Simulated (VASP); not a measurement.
## ZrB: single point with RPBE+D4

Crystal: ZrB.

```
Zr B
1.0
     3.14773    0.00000    0.00000
     0.00000    3.15565    0.00000
     0.00000    0.00000    2.68687
Zr B
1 1
Direct
  0.00000 0.50000 0.20575
  0.50000 0.00000 0.70574
```

```yaml
Program: VASP 6.6.1
Task: single point
Functional: RPBE
Dispersion: D4
Potentials_or_basis: VASP PAW PBE potentials, release 64 (Zr_sv, B)
Cutoff: 500 eV
k_mesh: 8 × 8 × 9
Occupations: fermi-dirac, width 0.05 eV
Spin: no spin polarisation
```

The pressure is 0.1 GPa, the band gap on the k mesh is zero (an odd number of electrons rules out a gap without spin polarisation) and the dispersion energy per atom is -0.558 eV.

Stress tensor (GPa, compression positive):
```
-0.04  0.00  0.00
 0.00 -0.06  0.00
 0.00  0.00  0.25
```

Levels at points of the mesh, in eV from the Fermi level:
```tsv
k point	band 5	band 6	band 7	band 8	band 9	band 10	band 11	band 12
(0.00, 0.00, 0.00)	-9.77	-1.95	-1.88	1.75	1.78	3.79	4.86	5.79
(0.50, 0.00, 0.00)	-6.67	-5.31	-1.41	-1.20	2.11	5.33	6.06	8.40
(0.00, 0.50, 0.00)	-6.69	-5.31	-1.37	-1.21	2.11	5.26	6.07	8.43
(0.50, 0.50, 0.00)	-7.83	-1.80	-1.78	-1.27	4.21	4.23	5.65	5.88
```

It took 22 s on 1 thread of Intel Xeon 8481C (shared host), peak memory 0.17 GiB.

Caveat: the PAW data sets were made with another functional, which shifts forces and pressure a little; an odd number of electrons without spin polarisation forces a metal; a magnetic or distorted state may lie lower.
